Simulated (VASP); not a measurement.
# Na (Im-3m) in VASP: notebook

Runs on Na. Level: PBEsol. Tasks: relaxation of cell and atoms, single point.

Everything below comes from runs of VASP 6.6.1. Logs are shortened: lines on timing, memory, paths and dates and some standing lists are left out, and cuts for length are marked.

## Step 1: The cell of the first run

It takes space group Im-3m (No. 229, cubic). Conventional cell: a = 4.169 Å, b = 4.169 Å, c = 4.169 Å, α = 90.00°, β = 90.00°, γ = 90.00°. Within 4.7 Å of Na (site symmetry m-3m) lie 14 Na at 3.61 to 4.17 Å.

## Step 2: Relaxation of cell and atoms, PBEsol, target pressure 10 GPa, at which the enthalpy is minimised

File INCAR:

```
ALGO = Normal
EDIFF = 1E-7
EDIFFG = -0.002
ENCUT = 500
GGA = PS
GGA_COMPAT = False
IBRION = 2
ISIF = 3
ISMEAR = -1
LASPH = True
LCHARG = False
LREAL = False
LWAVE = False
NELM = 120
NELMIN = 4
NSW = 100
PREC = Accurate
PSTRESS = 100.0
SIGMA = 0.05
```

File KPOINTS:

```
k-points
0
Gamma
  18 18 18
```

File POSCAR:

```
Na
1.0
   -2.0844862031      2.0844862031      2.0844862031
    2.0844862031     -2.0844862031      2.0844862031
    2.0844862031      2.0844862031     -2.0844862031
Na
1
Direct
    0.0000000000      0.0000000000      0.0000000000
```

Potentials or basis: VASP PAW PBE potentials, release 64 (Na_pv).

Command:

```bash
cat potpaw_PBE.64/Na_pv/POTCAR > POTCAR
mpirun -np 1 vasp_std > vasp.out
```

OUTCAR:

```text
EDIFF = 1E-7
   EDIFFG = -0.002
   ENCUT = 500
   GGA = PS
   IBRION = 2
   ISIF = 3
   ISMEAR = -1
   LASPH = True
   LREAL = False
   NELM = 120
   NELMIN = 4
   NSW = 100
   PREC = Accurate
   PSTRESS = 100.0

 ion  position               nearest neighbor table
   1  0.000  0.000  0.000-

  LATTYP: Found a body centered cubic cell.
 ALAT       =     4.1689724062

  Lattice vectors:

 A1 = (  -2.0844862031,   2.0844862031,   2.0844862031)
 A2 = (   2.0844862031,  -2.0844862031,   2.0844862031)
 A3 = (   2.0844862031,   2.0844862031,  -2.0844862031)

Analysis of symmetry for initial positions (statically):
=====================================================================
 Subroutine PRICEL returns:
 Original cell was already a primitive cell.

 Routine SETGRP: Setting up the symmetry group for a
 body centered cubic supercell.

 Subroutine GETGRP returns: Found 48 space group operations
 (whereof 48 operations were pure point group operations)
 out of a pool of 48 trial point group operations.

The static configuration has the point symmetry O_h .

Analysis of symmetry for dynamics (positions and initial velocities):
=====================================================================
 Subroutine PRICEL returns:
 Original cell was already a primitive cell.

 Routine SETGRP: Setting up the symmetry group for a
 body centered cubic supercell.

 Subroutine GETGRP returns: Found 48 space group operations
 (whereof 48 operations were pure point group operations)
 out of a pool of 48 trial point group operations.

The dynamic configuration has the point symmetry O_h .

 Subroutine INISYM returns: Found 48 space group operations
 (whereof 48 operations are pure point group operations),
 and found     1 'primitive' translations

----------------------------------------------------------------------------------------

                                     Primitive cell

  volume of cell :      36.2291

  direct lattice vectors                    reciprocal lattice vectors
    -2.084486203  2.084486203  2.084486203     0.000000000  0.239867263  0.239867263
     2.084486203 -2.084486203  2.084486203     0.239867263  0.000000000  0.239867263
     2.084486203  2.084486203 -2.084486203     0.239867263  0.239867263  0.000000000

  length of vectors
[... 99 lines left out ...]
     AMIX     =   0.40;   BMIX     =  1.00
     AMIX_MAG =   1.60;   BMIX_MAG =  1.00
  volume/ion in A,a.u.               =      36.23       244.49
  Fermi-wavevector in a.u.,A,eV,Ry     =   0.946430  1.788493 12.187143  0.895730
  Thomas-Fermi vector in A             =   2.074427
   LORBIT       =      0    0 simple, 1 ext, 2 COOP (PROOUT), +10 PAW based schemes
   GGA     = PS    functional components
   LHFCALC =     F    Hartree Fock is set to
   AEXX    =    0.0000 exact exchange contribution
   IVDW    =     0    specifies the selected vdW correction
   LEPSILON=     F    determine dielectric tensor
   LRPA    =     F    only Hartree local field effects (RPA)
 conjugate gradient relaxation of ions
 non-spin polarized calculation
  energy-cutoff  :      500.00
  volume of cell :       36.23
 maximum number of plane-waves:       947
   NGX = 13   NGY = 13   NGZ = 13

--------------------------------------- Ionic step        1  -------------------------------------------

 number of electron       6.9999994 magnetization

 Free energy of the ion-electron system (eV)
  ---------------------------------------------------
  ext. energy  EPLUGINS =         0.00000000
  ---------------------------------------------------
  free energy    TOTEN  =        -1.40157766 eV

  energy without entropy =       -1.39786979  energy(sigma->0) =       -1.39972373

------------------------ aborting loop because EDIFF is reached ----------------------------------------

  FORCE on cell =-STRESS in cart. coord.  units (eV):
  Direction    XX          YY          ZZ          XY          YZ          ZX
  --------------------------------------------------------------------------------------
  -------------------------------------------------------------------------------------
  Total       -0.0011768     -0.0011768     -0.0011768      0.0000000     -0.0000000      0.0000000
  in kB       -0.0520442     -0.0520442     -0.0520442      0.0000000     -0.0000000      0.0000000
  external PRESSURE =    -100.0520442 kB  Pullay stress =     100.0000000 kB
[... 94 lines left out ...]
  energy  without entropy=       -1.1375494673  energy(sigma->0) =       -1.13897552

  enthalpy is  TOTEN    =         0.2711113086 eV   P V=        1.4115128790

[... ionic steps 4 to 18 ...]

--------------------------------------- Ionic step       19  -------------------------------------------

 number of electron       6.9999995 magnetization

------------------------ aborting loop because EDIFF is reached ----------------------------------------
[... 69 lines left out ...]
--------------------------------------- Ionic step       21  -------------------------------------------

 number of electron       6.9999995 magnetization

 Free energy of the ion-electron system (eV)
  ---------------------------------------------------
  ext. energy  EPLUGINS =         0.00000000
  ---------------------------------------------------
  free energy    TOTEN  =        -1.10258519 eV

  energy without entropy =       -1.09977656  energy(sigma->0) =       -1.10118087

 E-fermi :   2.3277     XC(G=0):  -8.0789

 val. band max:        2.2454263066   @ k =   0.2778   0.2222   0.0000
 cond. band min:       2.3805662297   @ k =   0.3333   0.1667  -0.0000
 fundamental gap:      0.1351399231
 Fermi energy:         2.3277212788

 k-point     1 :       0.0000    0.0000    0.0000
  band No.  band energies     occupation
      1     -22.3017      2.00000
      2     -22.3017      2.00000
      3     -22.3017      2.00000
      4      -2.2669      2.00000
      5      17.8389      0.00000
      6      17.8389      0.00000
      7      17.8389      0.00000
[... 221 lines left out ...]
 k-point    24 :       0.3889    0.1111    0.0000
  band No.  band energies     occupation
      1     -22.4918      2.00000
      2     -22.3683      2.00000
      3     -22.3116      2.00000
      4       2.6441      0.00357
      5       5.2467      0.00000
      6      11.1262      0.00000
      7      14.8749      0.00000

 [... further k-points ...]

------------------------ aborting loop because EDIFF is reached ----------------------------------------

  FORCE on cell =-STRESS in cart. coord.  units (eV):
  Direction    XX          YY          ZZ          XY          YZ          ZX
  --------------------------------------------------------------------------------------
  -------------------------------------------------------------------------------------
  Total        1.3728056      1.3728056      1.3728056      0.0000000      0.0000000     -0.0000000
  in kB      100.0931214    100.0931214    100.0931214      0.0000000      0.0000000     -0.0000000
  external PRESSURE =       0.0931214 kB  Pullay stress =     100.0000000 kB
[... 20 lines left out ...]
  energy  without entropy=       -1.0997765568  energy(sigma->0) =       -1.10118087

  enthalpy is  TOTEN    =         0.2689431729 eV   P V=        1.3715283634

 reached required accuracy - stopping structural energy minimisation
```

OSZICAR:

```text
N       E                     dE             d eps       ncg     rms          rms(c)
DAV:   1     0.195481868507E+02    0.19548E+02   -0.38595E+03  2758   0.809E+02
DAV:   2    -0.100041870339E+01   -0.20549E+02   -0.20531E+02  2828   0.136E+02
DAV:   3    -0.140049814090E+01   -0.40008E+00   -0.40007E+00  3465   0.275E+01
[... 144 lines left out ...]
DAV:   1    -0.110258988165E+01    0.47339E-03   -0.15633E-04  2730   0.296E-01    0.150E-02
DAV:   2    -0.110258651633E+01    0.33653E-05   -0.43739E-06  2758   0.484E-02    0.756E-03
DAV:   3    -0.110258532254E+01    0.11938E-05   -0.20371E-06  2772   0.312E-02    0.776E-04
DAV:   4    -0.110258519184E+01    0.13070E-06   -0.75935E-08  1386   0.705E-03    0.686E-05
DAV:   5    -0.110258519046E+01    0.13792E-08   -0.27814E-09  1365   0.112E-03
  21 F= 0.26894317E+00 E0= 0.27034749E+00  d E =-.165590E-03
```

It took 4.5 min on 1 thread of Intel Xeon 8481C, shared host; peak memory 0.18 GiB.

What came out:

| Quantity | Value |
| --- | --- |
| Free energy | -1.1026 eV |
| Relaxed volume | 21.97 Å³/atom |
| Relaxed cell | a = 3.056 Å, b = 3.056 Å, c = 3.056 Å, α = 109.47°, β = 109.47°, γ = 109.47° |
| Space group after relaxing (to 0.1 Å) | Im-3m (No. 229) |
| Energy change on relaxing (the run minimises the enthalpy) | +299.0 meV/atom |
| Ionic steps | 21 |
| Pressure after relaxing | 10.0 GPa |
| Band gap on the k mesh | zero (an odd number of electrons rules out a gap without spin polarisation) |

Step by step:
| step | energy change (eV) | largest force (eV/Å) | pressure (GPa) | volume (Å³) |
| --- | --- | --- | --- | --- |
| 1 | 0.0000 | 0.0000 | -0.01 | 36.23 |
| 2 | 0.1318 | 0.0000 | 5.18 | 25.61 |
| 3 | 0.2612 | 0.0000 | 8.93 | 22.61 |
| 4 | 0.3023 | 0.0000 | 10.09 | 21.92 |
| 5 | 0.2875 | 0.0000 | 9.69 | 22.16 |
| 6 | 0.2876 | 0.0000 | 9.68 | 22.16 |
| 7 | 0.2882 | 0.0000 | 9.70 | 22.15 |
| 8 | 0.2882 | 0.0000 | 9.70 | 22.15 |
| 9 | 0.2882 | 0.0000 | 9.70 | 22.15 |
| 10 | 0.2882 | 0.0000 | 9.70 | 22.15 |
| 11 | 0.2883 | 0.0000 | 9.70 | 22.15 |
| 12 | 0.2884 | 0.0000 | 9.71 | 22.15 |
| 13 | 0.2887 | 0.0000 | 9.72 | 22.14 |
| 14 | 0.2892 | 0.0000 | 9.73 | 22.13 |
| 15 | 0.2903 | 0.0000 | 9.77 | 22.12 |
| 16 | 0.2925 | 0.0000 | 9.83 | 22.08 |
| 17 | 0.2968 | 0.0000 | 9.97 | 22.01 |
| 18 | 0.2977 | 0.0000 | 9.97 | 21.99 |
| 19 | 0.2995 | 0.0000 | 10.03 | 21.97 |
| 20 | 0.2985 | 0.0000 | 9.98 | 21.98 |
| 21 | 0.2990 | 0.0000 | 10.01 | 21.97 |

Final structure:
```
Na
1.0
    -1.76449    1.76449    1.76449
     1.76449   -1.76449    1.76449
     1.76449    1.76449   -1.76449
Na
1
Direct
  0.00000 0.00000 0.00000
```

Caveat: the cell is relaxed towards a set pressure, so the run minimises the enthalpy, not the energy; the volume moved by over 15 % at a fixed basis, so the end points are rough; the PAW data sets were made with another functional, which shifts forces and pressure a little.

## Step 3: Single point, PBEsol

This run uses another cell than the first one, of 21.98 Å³/atom.

File INCAR:

```
SYSTEM = Na
PREC = Accurate ; ENCUT = 500
EDIFF = 1E-6 ; ISMEAR = -1
SIGMA = 0.05 ; LREAL = .False.
LASPH = .True. ; NELM = 120
ALGO = Normal ; ISIF = 2
LWAVE = .False. ; LCHARG = .False.
GGA = PS ; NBANDS = 10
GGA_COMPAT = .False.
```

File KPOINTS:

```
regular mesh
0
Gamma
  18 18 18
  0 0 0
```

File POSCAR:

```
Na
1.0
   -1.7645985541      1.7645985541      1.7645985541
    1.7645985541     -1.7645985541      1.7645985541
    1.7645985541      1.7645985541     -1.7645985541
Na
1
Direct
    0.0000000000      0.0000000000      0.0000000000
```

Potentials or basis: VASP PAW PBE potentials, release 64 (Na_pv).

Command:

```bash
cat potpaw_PBE.64/Na_pv/POTCAR > POTCAR
mpirun -np 1 vasp_std > vasp.out
```

It took 15 s on 1 thread of Intel Xeon (Emerald Rapids), shared host; peak memory 0.15 GiB.

Results (log left out):

```
Free energy            : -1.1009 eV
Pressure               : 9.9 GPa
Band gap on the k mesh : zero (an odd number of electrons rules out a gap without spin polarisation)
```

Levels at points of the mesh, in eV from the Fermi level:
```
           k point  band 1  band 2  band 3  band 4  band 5  band 6  band 7  band 8
(0.00, 0.00, 0.00)  -24.63  -24.63  -24.63   -4.59   15.51   15.51   15.51   16.92
(0.50, 0.00, 0.00)  -24.83  -24.69  -24.63    0.94    1.79   10.53   12.74   13.48
(0.50, 0.50, 0.50)  -24.76  -24.76  -24.76    5.30    5.30    7.05    7.05    7.05
```

Caveat: the cell stands under pressure; the PAW data sets were made with another functional, which shifts forces and pressure a little.

The gap in the log of VASP goes by the Fermi energy; the results here count the filled bands.